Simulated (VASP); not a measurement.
Write the native input for VASP 6.6.1 that does the following.

- Task: single point
- Functional: PBE
- Potentials or basis: VASP PAW PBE potentials, release 64 (Pt, I, Cl)
- Cutoff: 500 eV
- k mesh: 2 × 3 × 2
- Occupations: gaussian, width 0.15 eV
- Spin: no spin polarisation
- Dipole correction: no
- Further INCAR settings: ALGO = Normal; EDIFF = 1e-06; NBANDS = 33

The structure of PtICl lies in POSCAR:

```
PtICl
1.0
    6.7296662091      0.0000000000      0.2231527445
    0.0000000000      3.6733556257      0.0000000000
    0.0885976573      0.0000000000      8.7382678386
Pt I Cl
2 2 2
Direct
    0.5000000000      0.5000000000      0.5000000000
    0.0000000000      0.0000000000      0.0000000000
    0.6756957889      0.0000000000      0.6540948219
    0.3243042111      0.0000000000      0.3459051781
    0.1742599807      0.5000000000      0.8892945128
    0.8257400193      0.5000000000      0.1107054872
```

The cell was generated, and may not be a known phase.

One way to write it, as run:

INCAR

```
SYSTEM = PtICl
PREC = Accurate ; ENCUT = 500
EDIFF = 1E-6 ; ISMEAR = 0
SIGMA = 0.15 ; LREAL = .FALSE.
LASPH = .TRUE. ; NELM = 120
ALGO = Normal ; ISIF = 2
LWAVE = .FALSE. ; LCHARG = .FALSE.
GGA = PE ; NBANDS = 33
GGA_COMPAT = .FALSE.
```

KPOINTS

```
Automatic mesh
0
G
  2 3 2
  0 0 0
```

Potentials or basis: VASP PAW PBE potentials, release 64 (Pt, I, Cl).

The run is started by

```console
$ cat potpaw_PBE.64/Pt/POTCAR potpaw_PBE.64/I/POTCAR potpaw_PBE.64/Cl/POTCAR > POTCAR
$ mpirun -np 1 vasp_std > vasp.out
```

It gave:

The pressure is -0.1 GPa and the largest force is 0.071 eV/Å. The band gap on the k mesh is 0.50 eV (least direct gap 0.86 eV).

Caveat: the k points lie up to 0.57 Å⁻¹ apart; spin-orbit coupling is left out, which moves the levels of the heavy elements.

It took 56 s on 1 thread of Intel(R) Xeon(R) Processor (Emerald Rapids) (shared host), peak memory 0.3 GiB.
